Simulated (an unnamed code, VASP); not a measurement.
# SnO: VASP beside the unnamed code

The input INCAR:

```
PREC = Accurate ; ENCUT = 520
EDIFF = 1E-7 ; ISMEAR = 0
SIGMA = 0.15 ; LREAL = False
LASPH = True ; NELM = 80
ALGO = Normal ; ISIF = 2
LWAVE = False ; LCHARG = True
GGA = PS ; IVDW = 12
LELF = True ; LVHAR = True
NBANDS = 28
```

Contents of KPOINTS:

```
Automatic mesh
0
Gamma
  12 12 10
```

Contents of POSCAR:

```
SnO
1.0
    3.8020000000      0.0000000000      0.0000000000
    0.0000000000      3.8020000000      0.0000000000
    0.0000000000      0.0000000000      4.8360000000
Sn O
2 2
Direct
    0.0000000000      0.3816412415      0.2850260546
    0.5000000000      0.0000000000      0.7615000000
    0.0000000000      0.0000000000      0.0000000000
    0.5000000000      0.5000000000      0.0000000000
```

Input for the unnamed code:

```yaml
crystal:
  lattice:
    - [3.802, 0.0, 0.0]
    - [0.0, 3.802, 0.0]
    - [0.0, 0.0, 4.836]
  atoms:
    - { symbol: Sn, position: [0.0, 0.3816412415, 0.2850260546] }
    - { symbol: Sn, position: [0.5, 0.0, 0.7615] }
    - { symbol: O, position: [0.0, 0.0, 0.0] }
    - { symbol: O, position: [0.5, 0.5, 0.0] }
basis:
  ecutwfc: 420
kpoints:
  mp_grid: { grid: [12, 12, 10] }
hamiltonian:
  xc: pbesol
  dispersion: d3bj
scf:
  occupations: { method: gaussian, width: 0.15 }
output:
  forces: true
  stress: true
  eigenvalues: true
```

Alike in both runs: task single point; functional PBEsol; dispersion D3(BJ); k mesh 12 × 12 × 10; occupations gaussian, width 0.15 eV; no spin polarisation.

|  | VASP | unnamed code |
| --- | --- | --- |
| version | VASP 6.6.1 | unnamed code |
| potentials or method | VASP PAW PBE potentials, release 64 (Sn_d, O) | scalar-relativistic, plane waves, PAW |
| plane-wave cutoff (eV) | 520 | 420 |
| valence electrons in the cell | 40 | 40 |

VASP gave:

```
gap on the k mesh at the Fermi level (eV)                     : none
pressure (GPa)                                                : -4.5
traceless stress, the component that is largest in VASP (GPa) : 4.48
rms of the force components (eV/Å)                            : 0.763
```

**Question.** Which values does the unnamed code return?

**Answer.** gap on the k mesh at the Fermi level (eV): none; pressure (GPa): -4.6; traceless stress, the component that is largest in VASP (GPa): 4.34; rms of the force components (eV/Å): 0.767.

VASP's potentials were made for PBE, not for PBEsol. Atom by atom the forces differ by 0.033 eV/Å (rms over components). A gap of «none» marks a metal or a gap that the smearing closes.

Time and hardware:

|  | VASP | unnamed code |
| --- | --- | --- |
| wall time | not given | 32 s |
| run on | 1 core | 1 thread |
| processor | Intel Xeon Platinum 8259CL (Skylake/Cascade Lake) | Intel Xeon 6975P-C (Granite Rapids) |
| launch command | `mpirun -np 1 vasp_std > vasp.out` | `dft run input.yaml --threads 1 --pin off --max-ram 2560MiB --backend cpu --events-out ev --progress --plain --runs-dir out` |

Each run was timed once on a shared host, so it is rough. A time includes anything else that the run computed. The unnamed code was a development build.
